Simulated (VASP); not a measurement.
# FeO (P1) in VASP: relaxation of the atoms with PBE+U

Aim: the relaxation of the atoms of FeO with PBE+U.

Program: VASP 6.6.1. These are calculated values, not measurements. Logs are shortened: lines on timing, memory, paths and dates and some standing lists are left out, and cuts for length are marked.

## 1. The cell of the first run

The typed cell holds 4 atoms: a = 5.303 Å, b = 5.303 Å, c = 5.303 Å, α = 33.56°, β = 33.56°, γ = 33.56°.

## 2. Relaxation of the atoms, PBE+U, collinear spin, antiferromagnetic start

The input, INCAR:

```
SYSTEM = FeO
ALGO     = Normal         ! electronic algorithm
EDIFF    = 1E-7           ! SCF threshold, eV
EDIFFG   = -0.01          ! ionic threshold
ENCUT    = 520            ! plane-wave cutoff, eV
GGA      = PE             ! functional
GGA_COMPAT= .False.      
IBRION   = 2              ! ionic algorithm
ISIF     = 2              ! what is computed and relaxed
ISMEAR   = -1             ! smearing method
ISPIN    = 2              ! spin polarisation
LASPH    = .True.         ! aspherical terms in the spheres
LCHARG   = .False.        ! write CHGCAR
LDAU     = .True.         ! DFT+U
LDAUJ    = 0 0          
LDAUL    = 2 -1           ! shell
LDAUPRINT= 1            
LDAUTYPE = 2            
LDAUU    = 4.6 0          ! U, eV
LMAXMIX  = 4              ! l up to which the mixer works
LORBIT   = 11             ! projections on sites
LREAL    = .False.        ! projectors in reciprocal space
LWAVE    = .False.        ! write WAVECAR
MAGMOM   = 3.7 -3.7 0 0   ! initial moments
NELM     = 200            ! most SCF steps
NELMIN   = 4            
NSW      = 50             ! ionic steps
PREC     = Accurate       ! precision mode
SIGMA    = 0.1            ! smearing width, eV
```

The input, KPOINTS:

```
k-points
0
Gamma
  3 3 3
  0 0 0
```

The input, POSCAR:

```
FeO
1.0
    4.3300000000      2.1650000000      2.1650000000
    2.1650000000      4.3300000000      2.1650000000
    2.1650000000      2.1650000000      4.3300000000
Fe O
2 2
Direct
    0.0000000000      0.0000000000      0.0000000000
    0.5000000000      0.5000000000      0.5000000000
    0.2565000000      0.2470000000      0.2545000000
    0.7500000000      0.7500000000      0.7500000000
```

Potentials or basis: VASP PAW PBE potentials, release 64 (Fe, O).

Command:

```
> cat potpaw_PBE.64/Fe/POTCAR potpaw_PBE.64/O/POTCAR > POTCAR
> mpirun -np 1 vasp_std > vasp.out
```

OUTCAR:

```text
SYSTEM = FeO
   EDIFF = 1E-7
   EDIFFG = -0.01
   ENCUT = 520
   GGA = PE
   IBRION = 2
   ISIF = 2
   ISMEAR = -1
   ISPIN = 2
   LASPH = .True.
   LORBIT = 11
   LREAL = .False.
   NELM = 200
   NELMIN = 4
   NSW = 50
   PREC = Accurate

 ion  position               nearest neighbor table
   1  0.000  0.000  0.000-   3 2.13   3 2.14   3 2.15   4 2.17   4 2.17   4 2.17   2 3.06   2 3.06
                             2 3.06   2 3.06   2 3.06   2 3.06
   2  0.500  0.500  0.500-   4 2.17   4 2.17   4 2.17   3 2.18   3 2.19   3 2.20   1 3.06   1 3.06
                             1 3.06   1 3.06   1 3.06   1 3.06
   3  0.257  0.247  0.255-   1 2.13   1 2.14   1 2.15   2 2.18   2 2.19   2 2.20
   4  0.750  0.750  0.750-   2 2.17   2 2.17   2 2.17   1 2.17   1 2.17   1 2.17

  LATTYP: Found a trigonal (rhomboedric) cell.
 ALAT       =     5.3031452931
 COS(alpha) =     0.8333333333

  Lattice vectors:

 A1 = (   4.3300000000,   2.1650000000,   2.1650000000)
 A2 = (   2.1650000000,   4.3300000000,   2.1650000000)
 A3 = (   2.1650000000,   2.1650000000,   4.3300000000)

Analysis of symmetry for initial positions (statically):
=====================================================================
 Subroutine PRICEL returns:
 Original cell was already a primitive cell.

 Routine SETGRP: Setting up the symmetry group for a
 trigonal (rhombohedral) supercell.

 Subroutine GETGRP returns: Found  1 space group operations
 (whereof  1 operations were pure point group operations)
 out of a pool of 12 trial point group operations.

The static configuration has the point symmetry C_1 .

Analysis of symmetry for dynamics (positions and initial velocities):
=====================================================================
 Subroutine PRICEL returns:
 Original cell was already a primitive cell.

 Routine SETGRP: Setting up the symmetry group for a
 trigonal (rhombohedral) supercell.

 Subroutine GETGRP returns: Found  1 space group operations
 (whereof  1 operations were pure point group operations)
 out of a pool of 12 trial point group operations.

The dynamic configuration has the point symmetry C_1 .

Analysis of structural, dynamic, and magnetic symmetry:
=====================================================================
 Subroutine PRICEL returns:
 Original cell was already a primitive cell.

 Routine SETGRP: Setting up the symmetry group for a
 trigonal (rhombohedral) supercell.

 Subroutine GETGRP returns: Found  1 space group operations
 (whereof  1 operations were pure point group operations)
 out of a pool of 12 trial point group operations.

The overall configuration has the point symmetry C_1 .

 Subroutine INISYM returns: Found  1 space group operations
 (whereof  1 operations are pure point group operations),
 and found     1 'primitive' translations

----------------------------------------------------------------------------------------

                                     Primitive cell

  volume of cell :      40.5914

  direct lattice vectors                    reciprocal lattice vectors
     4.330000000  2.165000000  2.165000000     0.346420323 -0.115473441 -0.115473441
     2.165000000  4.330000000  2.165000000    -0.115473441  0.346420323 -0.115473441
     2.165000000  2.165000000  4.330000000    -0.115473441 -0.115473441  0.346420323

  length of vectors
     5.303145293  5.303145293  5.303145293     0.382982077  0.382982077  0.382982077

  position of ions in fractional coordinates (direct lattice)
[... 132 lines left out ...]
  --------------------------------------------------------------------------------------
  -------------------------------------------------------------------------------------
  Total        0.3137067      1.0690228      0.3239044      0.1455082      0.1094184      0.4666039
  in kB       12.3822802     42.1952784     12.7847926      5.7433365      4.3188401     18.4172697
  external PRESSURE =      22.4541171 kB  Pullay stress =       0.0000000 kB
[... 285 lines left out ...]
  FREE ENERGIE OF THE ION-ELECTRON SYSTEM (eV)
  ---------------------------------------------------
  free  energy   TOTEN  =       -26.2476175420 eV

  energy  without entropy=      -26.2081270033  energy(sigma->0) =      -26.22787227

atom =   1  type =  1  l = 2

 onsite density matrix

spin component  1

  0.9677  0.0028 -0.0015  0.0004  0.0005
  0.0028  0.9679  0.0012  0.0004 -0.0010
 -0.0015  0.0012  1.0129  0.0011 -0.0020
  0.0004  0.0004  0.0011  0.9708  0.0019
  0.0005 -0.0010 -0.0020  0.0019  1.0104

spin component  2

  0.5036 -0.4601  0.0027  0.0004 -0.0002
 -0.4601  0.4754 -0.0018 -0.0002  0.0017
  0.0027 -0.0018  0.1171  0.0025 -0.0096
  0.0004 -0.0002  0.0025  0.0268  0.0042
 -0.0002  0.0017 -0.0096  0.0042  0.1047

 occupancies and eigenvectors

  o =  0.0264  v =  0.0000  0.0000  0.0000  0.0000  0.0000 -0.0168 -0.0168 -0.0336  0.9975 -0.0570      0.0000  0.0000  0.0000  0.0000  0.0000  0.0000  0.0000  0.0000  0.0000  0.0000
  o =  0.0291  v =  0.0000  0.0000  0.0000  0.0000  0.0000  0.6959  0.7175 -0.0090  0.0225 -0.0174      0.0000  0.0000  0.0000  0.0000  0.0000  0.0000  0.0000  0.0000  0.0000  0.0000
  o =  0.0998  v =  0.0000  0.0000  0.0000  0.0000  0.0000  0.0123  0.0133  0.4756  0.0666  0.8770      0.0000  0.0000  0.0000  0.0000  0.0000  0.0000  0.0000  0.0000  0.0000  0.0000
  o =  0.1223  v =  0.0000  0.0000  0.0000  0.0000  0.0000 -0.0032  0.0026  0.8790  0.0023 -0.4768      0.0000  0.0000  0.0000  0.0000  0.0000  0.0000  0.0000  0.0000  0.0000  0.0000
  o =  0.9499  v =  0.0000  0.0000  0.0000  0.0000  0.0000 -0.7179  0.6962 -0.0038 -0.0004  0.0016      0.0000  0.0000  0.0000  0.0000  0.0000  0.0000  0.0000  0.0000  0.0000  0.0000
  o =  0.9649  v = -0.7200  0.6925 -0.0387  0.0010  0.0215  0.0000  0.0000  0.0000  0.0000  0.0000      0.0000  0.0000  0.0000  0.0000  0.0000  0.0000  0.0000  0.0000  0.0000  0.0000
  o =  0.9700  v =  0.4972  0.5180  0.0221 -0.6946  0.0389  0.0000  0.0000  0.0000  0.0000  0.0000      0.0000  0.0000  0.0000  0.0000  0.0000  0.0000  0.0000  0.0000  0.0000  0.0000
  o =  0.9712  v =  0.4830  0.5011 -0.0181  0.7172 -0.0296  0.0000  0.0000  0.0000  0.0000  0.0000      0.0000  0.0000  0.0000  0.0000  0.0000  0.0000  0.0000  0.0000  0.0000  0.0000
  o =  1.0094  v =  0.0053  0.0060 -0.4806 -0.0561 -0.8751  0.0000  0.0000  0.0000  0.0000  0.0000      0.0000  0.0000  0.0000  0.0000  0.0000  0.0000  0.0000  0.0000  0.0000  0.0000
  o =  1.0141  v = -0.0315  0.0312  0.8756  0.0017 -0.4809  0.0000  0.0000  0.0000  0.0000  0.0000      0.0000  0.0000  0.0000  0.0000  0.0000  0.0000  0.0000  0.0000  0.0000  0.0000

atom =   2  type =  1  l = 2

 onsite density matrix

spin component  1

  0.3031 -0.1341 -0.0927 -0.1328  0.0048
 -0.1341  0.3040  0.0507 -0.1329 -0.0776
 -0.0927  0.0507  0.1425  0.0440  0.0005
 -0.1328 -0.1329  0.0440  0.3222  0.0759
  0.0048 -0.0776  0.0005  0.0759  0.1432

spin component  2

  0.9691  0.0010 -0.0001  0.0005 -0.0005
  0.0010  0.9690 -0.0004  0.0005 -0.0003
 -0.0001 -0.0004  1.0127  0.0003  0.0017
  0.0005  0.0005  0.0003  0.9656  0.0006
 -0.0005 -0.0003  0.0017  0.0006  1.0148

 occupancies and eigenvectors

  o =  0.0430  v = -0.5877 -0.5864 -0.0020 -0.5575 -0.0034  0.0000  0.0000  0.0000  0.0000  0.0000      0.0000  0.0000  0.0000  0.0000  0.0000  0.0000  0.0000  0.0000  0.0000  0.0000
  o =  0.1016  v = -0.2343  0.2304 -0.8261  0.0048  0.4578  0.0000  0.0000  0.0000  0.0000  0.0000      0.0000  0.0000  0.0000  0.0000  0.0000  0.0000  0.0000  0.0000  0.0000  0.0000
  o =  0.1103  v =  0.1120  0.1192  0.4626 -0.2501  0.8347  0.0000  0.0000  0.0000  0.0000  0.0000      0.0000  0.0000  0.0000  0.0000  0.0000  0.0000  0.0000  0.0000  0.0000  0.0000
  o =  0.4784  v = -0.6831  0.6512  0.2912  0.0350 -0.1522  0.0000  0.0000  0.0000  0.0000  0.0000      0.0000  0.0000  0.0000  0.0000  0.0000  0.0000  0.0000  0.0000  0.0000  0.0000
  o =  0.4818  v =  0.3472  0.4059 -0.1370 -0.7908 -0.2656  0.0000  0.0000  0.0000  0.0000  0.0000      0.0000  0.0000  0.0000  0.0000  0.0000  0.0000  0.0000  0.0000  0.0000  0.0000
  o =  0.9655  v =  0.0000  0.0000  0.0000  0.0000  0.0000 -0.0982 -0.1027 -0.0070  0.9897 -0.0138      0.0000  0.0000  0.0000  0.0000  0.0000  0.0000  0.0000  0.0000  0.0000  0.0000
  o =  0.9680  v =  0.0000  0.0000  0.0000  0.0000  0.0000 -0.6802  0.7330  0.0055  0.0086 -0.0017      0.0000  0.0000  0.0000  0.0000  0.0000  0.0000  0.0000  0.0000  0.0000  0.0000
  o =  0.9701  v =  0.0000  0.0000  0.0000  0.0000  0.0000  0.7264  0.6723  0.0055  0.1420  0.0105      0.0000  0.0000  0.0000  0.0000  0.0000  0.0000  0.0000  0.0000  0.0000  0.0000
  o =  1.0118  v =  0.0000  0.0000  0.0000  0.0000  0.0000  0.0041 -0.0039  0.8766 -0.0005 -0.4812      0.0000  0.0000  0.0000  0.0000  0.0000  0.0000  0.0000  0.0000  0.0000  0.0000
  o =  1.0158  v =  0.0000  0.0000  0.0000  0.0000  0.0000 -0.0094 -0.0104  0.4811  0.0136  0.8764      0.0000  0.0000  0.0000  0.0000  0.0000  0.0000  0.0000  0.0000  0.0000  0.0000

--------------------------------------- Ionic step        9  -------------------------------------------

 number of electron      28.0000002 magnetization      -0.0022249

 Free energy of the ion-electron system (eV)
  ---------------------------------------------------
  ext. energy  EPLUGINS =         0.00000000
  ---------------------------------------------------
  free energy    TOTEN  =       -26.24763529 eV

  energy without entropy =      -26.20812531  energy(sigma->0) =      -26.22788030

 E-fermi :   6.2465     XC(G=0): -12.0114

 val. band max:        5.9138603564   @ k =   0.0000   0.0000   0.0000
 cond. band min:       6.3250401278   @ k =   0.3333   0.0000  -0.3333
 fundamental gap:      0.4111797714
 Fermi energy:         6.2465122415

 spin component 1

 k-point     1 :       0.0000    0.0000    0.0000
  band No.  band energies     occupation
      1     -14.1353      1.00000
      2     -12.9736      1.00000
      3      -2.4817      1.00000
      4      -1.1917      1.00000
      5      -0.8329      1.00000
      6      -0.1357      1.00000
[... 270 lines left out ...]
      4      -1.4667      1.00000
      5      -0.9213      1.00000
      6      -0.5614      1.00000
[... 10 lines left out ...]
     17       8.7042      0.00000
     18       9.4902      0.00000
 Fermi energy:         6.2465122415

 spin component 2

 k-point     1 :       0.0000    0.0000    0.0000
  band No.  band energies     occupation
      1     -14.1587      1.00000
      2     -13.0060      1.00000
      3      -2.4452      1.00000
      4      -1.1269      1.00000
      5      -1.1182      1.00000
      6       0.7115      1.00000
[... 314 lines left out ...]
  FREE ENERGIE OF THE ION-ELECTRON SYSTEM (eV)
  ---------------------------------------------------
  free  energy   TOTEN  =       -26.2476352935 eV

  energy  without entropy=      -26.2081253126  energy(sigma->0) =      -26.22788030

 reached required accuracy - stopping structural energy minimisation

 total charge

# of ion       s       p       d       tot
------------------------------------------
    1        0.283   0.351   6.134   6.768
    2        0.289   0.357   6.123   6.769
    3        1.552   3.460   0.000   5.012
    4        1.552   3.460   0.000   5.013
--------------------------------------------------
tot          3.676   7.628  12.257  23.561

 magnetization (x)

# of ion       s       p       d       tot
------------------------------------------
    1        0.015   0.012   3.696   3.724
    2       -0.011  -0.009  -3.711  -3.731
    3        0.000  -0.024   0.000  -0.024
    4        0.000  -0.024   0.000  -0.024
--------------------------------------------------
tot          0.005  -0.045  -0.014  -0.054
```

Wall time 22 min (1 thread of Oxide Virtual Turin-like, shared host); peak memory 0.25 GiB.

Results:

- Free energy: -26.2476 eV
- Energy gained by relaxing: 3.7 meV/atom
- Ionic steps: 9
- Pressure after relaxing: 2.2 GPa
- Largest force after relaxing: 0.007 eV/Å
- Band gap on the k mesh: zero (filled and empty bands overlap)
- Net moment: 0.00 μB per cell
- Site moments: Fe +3.72, -3.73; O -0.02 μB
- Valence electrons inside the program's atomic spheres: Fe 6.77; O 5.01

Forces in eV/Å, atoms in the order of the input:
```
Fe  -0.005 -0.003 -0.005
Fe   0.002  0.006  0.003
O   -0.002 -0.003  0.004
O    0.005  0.000 -0.002
```

Stress tensor (GPa, compression positive):
```
1.31 0.61 1.80
0.61 4.30 0.59
1.80 0.59 1.09
```

Step by step:
```
step  energy change (eV)  largest force (eV/Å)  pressure (GPa)
   1              0.0000                0.5122            2.25
   2             -0.0125                0.1680            2.20
   3             -0.0139                0.0834            2.21
   4             -0.0139                0.0880            2.22
   5             -0.0144                0.0519            2.22
   6             -0.0147                0.0247            2.23
   7             -0.0147                0.0251            2.22
   8             -0.0148                0.0118            2.23
   9             -0.0148                0.0072            2.23
```

Final structure:
```
Fe O
1.0
     4.33000    2.16500    2.16500
     2.16500    4.33000    2.16500
     2.16500    2.16500    4.33000
Fe O
2 2
Direct
  0.00169 0.99922 0.00117
  0.50168 0.49913 0.50114
  0.25552 0.23957 0.25563
  0.74762 0.75907 0.74656
```

Levels at points of the mesh, in eV from the Fermi level:
Spin up:
```csv
k point,band 10,band 11,band 12,band 13,band 14,band 15,band 16,band 17,band 18
"(0.00, 0.00, 0.00)",-3.49,-3.45,-2.99,-2.95,-0.42,-0.33,0.28,2.04,3.08
```
Spin down:
```csv
k point,band 10,band 11,band 12,band 13,band 14,band 15,band 16,band 17,band 18
"(0.00, 0.00, 0.00)",-3.51,-3.50,-3.38,-2.86,-2.17,0.35,1.76,1.92,2.80
```

Eigenvalues of the final occupation matrices:
| site | spin | trace | eigenvalues |
| --- | --- | --- | --- |
| site 1 d | 1 | 4.93 | 0.96 0.97 0.97 1.01 1.01 |
| site 1 d | 2 | 1.23 | 0.03 0.03 0.10 0.12 0.95 |
| site 2 d | 1 | 1.21 | 0.04 0.10 0.11 0.48 0.48 |
| site 2 d | 2 | 4.93 | 0.97 0.97 0.97 1.01 1.02 |

Caveat: the k points lie up to 0.80 Å⁻¹ apart, too coarse for converged energies, forces and pressures. The state reached can hang on the start; a lower one may exist.

The gap in the log of VASP goes by the Fermi energy; the results here count the filled bands.